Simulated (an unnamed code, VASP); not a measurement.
# One calculation of GdN, two programs

INCAR

```
SYSTEM = GdN
  PREC = Accurate
  ENCUT = 600
  EDIFF = 1E-6
  ISMEAR = -1
  SIGMA = 0.017
  LREAL = .FALSE.
  LASPH = .TRUE.
  NELM = 200
  ALGO = Normal
  ISIF = 2
  LWAVE = .FALSE.
  LCHARG = .TRUE.
  ISPIN = 2
  MAGMOM = 7 7 0 0
  LORBIT = 11
  LMAXMIX = 6
  LDAU = .TRUE.
  LDAUTYPE = 2
  LDAUL = 3 -1
  LDAUU = 6.65 0
  LDAUJ = 0 0
  LDAUPRINT = 1
  GGA = PE
  LELF = .TRUE.
  LVHAR = .TRUE.
  NBANDS = 35
  GGA_COMPAT = .FALSE.
```

The input KPOINTS:

```
Automatic mesh
0
G
  6 6 6
  0 0 0
```

The input POSCAR:

```
GdN
1.0
    4.9623481000      2.4811740500      2.4811740500
    2.4811740500      4.9623481000      2.4811740500
    2.4811740500      2.4811740500      4.9623481000
Gd N
2 2
Direct
    0.0000000000      0.0000000000      0.0000000000
    0.5000000000      0.5000000000      0.5000000000
    0.2500000000      0.2500000000      0.2500000000
    0.7500000000      0.7500000000      0.7500000000
```

Input for the unnamed code:

```yaml
crystal:
  lattice:
    - [4.9623481, 2.48117405, 2.48117405]
    - [2.48117405, 4.9623481, 2.48117405]
    - [2.48117405, 2.48117405, 4.9623481]
  atoms:
    - { symbol: Gd, position: [0.0, 0.0, 0.0], spin: 7.0 }
    - { symbol: Gd, position: [0.5, 0.5, 0.5], spin: 7.0 }
    - { symbol: "N", position: [0.25, 0.25, 0.25] }
    - { symbol: "N", position: [0.75, 0.75, 0.75] }
kpoints:
  mp_grid: { grid: [6, 6, 6], shift: [0, 0, 0] }
  band_path:
    path:
      - [0.0, 0.0, 0.0]
      - [0.5, 1.0, 0.5]
      - [0.875, 1.25, 0.875]
      - [1.125, 1.125, 0.75]
      - [0.0, 0.0, 0.0]
      - [1.0, 1.0, 1.0]
      - [1.0, 1.25, 0.75]
      - [0.5, 1.0, 0.5]
    npoints: 8
magnetization:
  spin_polarized: true
scf:
  occupations: { method: fermi_dirac, width: 0.017 }
  lower_state_search: "off"
  max_iter: 200
hamiltonian:
  pseudopotentials: { kind: paw }
  xc: pbe
  hubbard:
    projectors: all-electron-ortho-atomic
    sites: [{ species: Gd, l: f, u_eff: 6.65 }]
basis:
  ecutwfc: 420
  fft_grid_basis: typed
output:
  forces: true
  stress: true
  eigenvalues: true
  bader: true
  populations: true
  elf: true
  write_potential: true
  volumetric_format: npy
  dos:
    e_range: [-12, 8]
    de: 0.05
    projected: { site_lists: { Gd: [Gd], "N": ["N"] } }
checkpoint:
  read: saved_state
```

Alike in both runs: task single point; functional PBE; k mesh 6 × 6 × 6; occupations fermi-dirac, width 0.017 eV; collinear spin; Hubbard terms Gd f U = 6.65 eV.

```csv
,VASP,unnamed code
version,VASP 6.6.1,unnamed code
potentials or method,"VASP PAW PBE potentials, release 64 (Gd, N)",PAW plane waves
plane-wave cutoff (eV),600,420
valence electrons in the cell,46,46
```

The unnamed code gave:

* pressure (GPa): 4.0
* traceless stress, the component that is largest in VASP (GPa): -0.06
* net moment per atom (μB): 3.50
* size of the moment on the site where the two differ most (μB): 6.93

What did VASP give for the same quantities?

Pressure (GPa): 4.3; traceless stress, the component that is largest in VASP (GPa): -0.06; net moment per atom (μB): 3.50; size of the moment on the site where the two differ most (μB): 6.87.

Site moments also hang on the region over which each program counts them. The programs project onto different local orbitals, so the same U acts differently, and such runs can settle in different states. The unnamed code's warnings: filled band counts differ across k points, stability check not made.

Spin-orbit coupling is off throughout.
